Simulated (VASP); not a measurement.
# Br (R-3m) in VASP: notebook

Br is run at these levels: PBE; tasks: single point.

Program: VASP 6.6.1. These are calculated values, not measurements. Logs are shortened: lines on timing, memory, paths and dates and some standing lists are left out, and cuts for length are marked.

## (1) The cell of the first run

Symmetry: R-3m, No. 166, trigonal system. Conventional cell: a = 4.033 Å, b = 4.033 Å, c = 18.713 Å, α = 90.00°, β = 90.00°, γ = 120.00°. Br (site symmetry -3m) has 14 Br at 3.11 to 4.18 Å within 4.2 Å. Within 4.2 Å of Br (site symmetry 3m) lie 13 Br at 3.11 to 4.18 Å.

## (2) Single point, PBE

File INCAR:

```
  PREC = Accurate
  ENCUT = 520
  EDIFF = 1E-7
  ISMEAR = 0
  SIGMA = 0.1
  LREAL = False
  LASPH = True
  NELM = 60
  ALGO = Normal
  ISIF = 2
  LWAVE = False
  LCHARG = False
  GGA = PE
  NBANDS = 18
```

File KPOINTS:

```
regular mesh
0
Gamma
  15 15 15
```

File POSCAR:

```
Br
1.0
    2.0166060618      1.1642880526      6.2376088027
   -2.0166060618      1.1642880526      6.2376088027
    0.0000000000     -2.3285761053      6.2376088027
Br
3
Direct
    0.0000000000      0.0000000000      0.0000000000
    0.2232161147      0.2232161147      0.2232161147
    0.7767838853      0.7767838853      0.7767838853
```

Potentials or basis: VASP PAW PBE potentials, release 64 (Br).

Command:

```console
$ cat potpaw_PBE.64/Br/POTCAR > POTCAR
$ mpirun -np 1 vasp_std > vasp.out
```

OUTCAR:

```text
PREC = Accurate
   ENCUT = 520
   EDIFF = 1E-7
   ISMEAR = 0
   LREAL = False
   LASPH = True
   NELM = 60
   ISIF = 2
   GGA = PE

 ion  position               nearest neighbor table
   1  0.000  0.000  0.000-
   2  0.223  0.223  0.223-
   3  0.777  0.777  0.777-

  LATTYP: Found a trigonal (rhomboedric) cell.
 ALAT       =     6.6580800726
 COS(alpha) =     0.8165261794

  Lattice vectors:

 A1 = (   2.0166060618,   1.1642880526,   6.2376088027)
 A2 = (  -2.0166060618,   1.1642880526,   6.2376088027)
 A3 = (   0.0000000000,  -2.3285761053,   6.2376088027)

Analysis of symmetry for initial positions (statically):
=====================================================================
 Subroutine PRICEL returns:
 Original cell was already a primitive cell.

 Routine SETGRP: Setting up the symmetry group for a
 trigonal (rhombohedral) supercell.

 Subroutine GETGRP returns: Found 12 space group operations
 (whereof 12 operations were pure point group operations)
 out of a pool of 12 trial point group operations.

The static configuration has the point symmetry D_3d.

Analysis of symmetry for dynamics (positions and initial velocities):
=====================================================================
 Subroutine PRICEL returns:
 Original cell was already a primitive cell.

 Routine SETGRP: Setting up the symmetry group for a
 trigonal (rhombohedral) supercell.

 Subroutine GETGRP returns: Found 12 space group operations
 (whereof 12 operations were pure point group operations)
 out of a pool of 12 trial point group operations.

The dynamic configuration has the point symmetry D_3d.

 Subroutine INISYM returns: Found 12 space group operations
 (whereof 12 operations are pure point group operations),
 and found     1 'primitive' translations

----------------------------------------------------------------------------------------

                                     Primitive cell

  volume of cell :      87.8721

  direct lattice vectors                    reciprocal lattice vectors
     2.016606062  1.164288053  6.237608803     0.247941335  0.143148997  0.053439282
    -2.016606062  1.164288053  6.237608803    -0.247941335  0.143148997  0.053439282
     0.000000000 -2.328576105  6.237608803     0.000000000 -0.286297994  0.053439282

  length of vectors
     6.658080073  6.658080073  6.658080073     0.291242679  0.291242679  0.291242679

  position of ions in fractional coordinates (direct lattice)
     0.000000000  0.000000000  0.000000000
     0.223216115  0.223216115  0.223216115
     0.776783885  0.776783885  0.776783885

  ion indices of the primitive-cell ions
   primitive index   ion index
                 1           1
                 2           2
                 3           3

----------------------------------------------------------------------------------------

 KPOINTS: regular mesh

Automatic generation of k-mesh.
 Grid dimensions read from file:
 generate k-points for:   15   15   15

 Generating k-lattice:

  Cartesian coordinates                     Fractional coordinates (reciprocal lattice)
     0.016529422  0.009543266  0.003562619     0.066666667  0.000000000 -0.000000000
    -0.016529422  0.009543266  0.003562619     0.000000000  0.066666667 -0.000000000
     0.000000000 -0.019086533  0.003562619    -0.000000000 -0.000000000  0.066666667

  Length of vectors
     0.019416179  0.019416179  0.019416179

  Shift w.r.t. Gamma in fractional coordinates (k-lattice)
     0.000000000  0.000000000  0.000000000

 Subroutine IBZKPT returns following result:
 ===========================================

 Found    344 irreducible k-points:

 Following reciprocal coordinates:
            Coordinates               Weight
  0.000000  0.000000  0.000000      1.000000
  0.066667  0.000000 -0.000000      6.000000
  0.133333 -0.000000 -0.000000      6.000000
  0.200000  0.000000 -0.000000      6.000000
  0.266667 -0.000000 -0.000000      6.000000
  0.333333 -0.000000 -0.000000      6.000000
[... 16 lines left out ...]
  0.133333  0.133333 -0.000000      6.000000
  0.200000  0.133333 -0.000000     12.000000
 [... further k-points ...]
   k-points           NKPTS =    344   k-points in BZ     NKDIM =    344   number of bands    NBANDS=     18
   number of dos      NEDOS =    301   number of ions     NIONS =      3
   total plane-waves  NPLWV = 125000
   dimension x,y,z NGX =    50 NGY =   50 NGZ =   50
   dimension x,y,z NGXF=   100 NGYF=  100 NGZF=  100
   ions per type =               3
   NGX,Y,Z   is equivalent  to a cutoff of  12.48, 12.48, 12.48 a.u.
   NGXF,Y,Z  is equivalent  to a cutoff of  24.97, 24.97, 24.97 a.u.
 SYSTEM =  unknown system
   PREC   = accura    normal or accurate (medium, high low for compatibility)
   ISTART =      0    job   : 0-new  1-cont  2-samecut
   ICHARG =      2    charge: 1-file 2-atom 10-const
   ISPIN  =      1    spin polarized calculation?
   LNONCOLLINEAR =      F non collinear calculations
   LSORBIT =      F    spin-orbit coupling
   LASPH  =      T    aspherical Exc in radial PAW
   ENCUT  =  520.0 eV  38.22 Ry    6.18 a.u.  12.38 12.38 12.38*2*pi/ulx,y,z
   NELM   =     60;   NELMIN=  2; NELMDL= -5     # of ELM steps
   EDIFF  = 0.1E-06   stopping-criterion for ELM
   LREAL  =      F    real-space projection
   EDIFFG = 0.1E-05   stopping-criterion for IOM
   NSW    =      0    number of steps for IOM
   IBRION =     -1    ionic relax: 0-MD 1-quasi-New 2-CG
   NFREE  =      0    steps in history (QN), initial steepest desc. (CG)
   ISIF   =      2    stress and relaxation
   ISYM   =      2    0-nonsym 1-usesym 2-fastsym
   POTIM  = 0.5000    time-step for ionic-motion
   TEBEG  =    0.0;   TEEND  =   0.0 temperature during run
   PSTRESS=    0.0 pullay stress
   NELECT =      21.0000    total number of electrons
   NUPDOWN=      -1.0000    fix difference up-down
   EMIN   =  10.00;   EMAX   =-10.00  energy-range for DOS
   EFERMI =   0.00;   METHOD = LEGACY
   ISMEAR =     0;   SIGMA  =   0.10  broadening in eV -4-tet -1-fermi 0-gaus
   EFERMI_NEDOS =   21; number of points for ismear=-14 and -15
   IALGO  =     38    algorithm
   IMIX   =      4    mixing-type and parameters
     AMIX     =   0.40;   BMIX     =  1.00
     AMIX_MAG =   1.60;   BMIX_MAG =  1.00
  volume/ion in A,a.u.               =      29.29       197.66
  Fermi-wavevector in a.u.,A,eV,Ry     =   1.015931  1.919832 14.042793  1.032116
  Thomas-Fermi vector in A             =   2.149246
   LORBIT       =      0    0 simple, 1 ext, 2 COOP (PROOUT), +10 PAW based schemes
   GGA     = PE    functional components
   LHFCALC =     F    Hartree Fock is set to
   AEXX    =    0.0000 exact exchange contribution
   IVDW    =     0    specifies the selected vdW correction
   LEPSILON=     F    determine dielectric tensor
   LRPA    =     F    only Hartree local field effects (RPA)
 non-spin polarized calculation
 Gauss-broadening in eV      SIGMA  =   0.10
  energy-cutoff  :      520.00
  volume of cell :       87.87
 maximum number of plane-waves:      2395
 NGX is ok and might be reduce to    50

 number of electron      20.9999997 magnetization

 Free energy of the ion-electron system (eV)
  ---------------------------------------------------
  ext. energy  EPLUGINS =         0.00000000
  ---------------------------------------------------
  free energy    TOTEN  =        -3.45026077 eV

  energy without entropy =       -3.42903995  energy(sigma->0) =       -3.43965036

 E-fermi :   1.0776     XC(G=0):  -8.6784

 val. band max:        1.0769047232   @ k =  -0.2000   0.0667   0.0667
 cond. band min:       1.0778473287   @ k =   0.4000   0.2667   0.0667
 fundamental gap:      0.0009426054
 Fermi energy:         1.0776323982

 k-point     1 :       0.0000    0.0000    0.0000
  band No.  band energies     occupation
      1     -14.4260      2.00000
      2     -12.7755      2.00000
      3     -12.7047      2.00000
      4      -1.9221      2.00000
      5      -1.8497      2.00000
      6      -0.7535      2.00000
[... 10 lines left out ...]
     17       9.9913      0.00000
     18      11.4577      0.00000

 k-point     2 :       0.0667    0.0000   -0.0000
  band No.  band energies     occupation
      1     -14.4007      2.00000
      2     -12.8041      2.00000
      3     -12.6794      2.00000
      4      -2.0833      2.00000
      5      -1.9457      2.00000
      6      -0.8381      2.00000
[... 10 lines left out ...]
     17      10.1051      0.00000
     18      11.0879      0.00000

 k-point     3 :       0.1333   -0.0000   -0.0000
  band No.  band energies     occupation
      1     -14.3261      2.00000
      2     -12.8483      2.00000
      3     -12.6482      2.00000
      4      -2.3895      2.00000
      5      -2.1834      2.00000
      6      -0.9697      2.00000
[... 10 lines left out ...]
     17      10.4310      0.00000
     18      10.5646      0.00000

 k-point     4 :       0.2000    0.0000   -0.0000
  band No.  band energies     occupation
      1     -14.2070      2.00000
      2     -12.8869      2.00000
      3     -12.6392      2.00000
      4      -2.6882      2.00000
      5      -2.4562      2.00000
      6      -1.1145      2.00000
[... 375 lines left out ...]
      4      -2.2479      2.00000
      5      -2.1869      2.00000
      6      -0.9205      2.00000
[... 10 lines left out ...]
     17      10.2730      0.00000
     18      10.7977      0.00000

 k-point    23 :       0.1333    0.1333   -0.0000
  band No.  band energies     occupation
      1     -14.3136      2.00000
      2     -12.9521      2.00000
      3     -12.5553      2.00000
      4      -2.4059      2.00000
      5      -2.1812      2.00000
      6      -1.1784      2.00000
[... 10 lines left out ...]
     17      10.3291      0.00000
     18      10.8307      0.00000

 k-point    24 :       0.2000    0.1333   -0.0000
  band No.  band energies     occupation
      1     -14.2355      2.00000
      2     -12.9941      2.00000
      3     -12.5360      2.00000
      4      -2.5646      2.00000
      5      -2.3811      2.00000
      6      -1.3176      2.00000
[... 10 lines left out ...]
     17      10.6312      0.00000
     18      10.9340      0.00000

 [... further k-points ...]

------------------------ aborting loop because EDIFF is reached ----------------------------------------

  FORCE on cell =-STRESS in cart. coord.  units (eV):
  Direction    XX          YY          ZZ          XY          YZ          ZX
  --------------------------------------------------------------------------------------
  -------------------------------------------------------------------------------------
  Total       -0.0207448     -0.0207448     -0.0073875      0.0000000      0.0000000      0.0000000
  in kB       -0.3782411     -0.3782411     -0.1346960      0.0000000      0.0000000      0.0000000
  external PRESSURE =      -0.2970594 kB  Pullay stress =       0.0000000 kB

 VOLUME and BASIS-vectors are now :
 -----------------------------------------------------------------------------
  energy-cutoff  :      520.00
  volume of cell :       87.87
      direct lattice vectors                 reciprocal lattice vectors
     2.016606062  1.164288053  6.237608803     0.247941335  0.143148997  0.053439282
    -2.016606062  1.164288053  6.237608803    -0.247941335  0.143148997  0.053439282
     0.000000000 -2.328576105  6.237608803     0.000000000 -0.286297994  0.053439282

 POSITION                                       TOTAL-FORCE (eV/Angst)
 -----------------------------------------------------------------------------------
      0.00000      0.00000      0.00000         0.000000      0.000000      0.000000
      0.00000     -0.00000      4.17700         0.000000     -0.000000      0.006575
      0.00000     -0.00000     14.53582         0.000000      0.000000     -0.006575
 -----------------------------------------------------------------------------------
    total drift:                               -0.000000     -0.000000      0.000000

  FREE ENERGIE OF THE ION-ELECTRON SYSTEM (eV)
  ---------------------------------------------------
  free  energy   TOTEN  =        -3.4502607658 eV

  energy  without entropy=       -3.4290399480  energy(sigma->0) =       -3.43965036
```

Run time: 34 min. Hardware: 1 thread of Oxide Virtual Turin-like, shared host; peak memory 0.61 GiB.

What came out:

| Item | Value |
| --- | --- |
| Free energy | -3.4503 eV |
| Pressure | 0.0 GPa |
| Largest force | 0.007 eV/Å |
| Band gap on the k mesh | zero (an odd number of electrons rules out a gap without spin polarisation) |

Forces on the atoms (eV/Å):
```
Br   0.000  0.000  0.000
Br   0.000  0.000  0.007
Br   0.000  0.000 -0.007
```

Caveat: an odd number of electrons without spin polarisation forces a metal; a magnetic or distorted state may lie lower.

## (3) Single point, PBE

File INCAR:

```
SYSTEM = Br
  ALGO = Normal
  EDIFF = 1E-6
  ENCUT = 520
  GGA = PE
  ISIF = 2
  ISMEAR = 0
  LASPH = .True.
  LCHARG = .True.
  LELF = .True.
  LREAL = .False.
  LVHAR = .True.
  LWAVE = .False.
  NBANDS = 18
  NELM = 60
  PREC = Accurate
  SIGMA = 0.1
```

File KPOINTS:

```
k-points
0
Gamma
  15 15 15
  0 0 0
```

POSCAR is that of step 2.

Potentials or basis: VASP PAW PBE potentials, release 64 (Br).

Command:

```console
$ cat potpaw_PBE.64/Br/POTCAR > POTCAR
$ mpirun -np 1 vasp_std > vasp.out
```

Wall time 28 min (1 thread of Oxide Virtual Turin-like, shared host); peak memory 0.6 GiB.

The run converged. Its results:

```yaml
Free_energy: -3.4503 eV
Pressure: 0.0 GPa
Largest_force: 0.006 eV/Å
Band_gap_on_the_k_mesh: zero (an odd number of electrons rules out a gap without spin polarisation)
```

Forces on the atoms (eV/Å):
```
Br   0.000  0.000  0.000
Br   0.000  0.000  0.006
Br   0.000  0.000 -0.006
```

Levels at points of the mesh, in eV from the Fermi level:
```
           k point  band 9  band 10  band 11  band 12  band 13  band 14
(0.00, 0.00, 0.00)   -1.83    -0.26    -0.26     0.64     6.57     7.84
```

Caveat: an odd number of electrons without spin polarisation forces a metal; a magnetic or distorted state may lie lower.
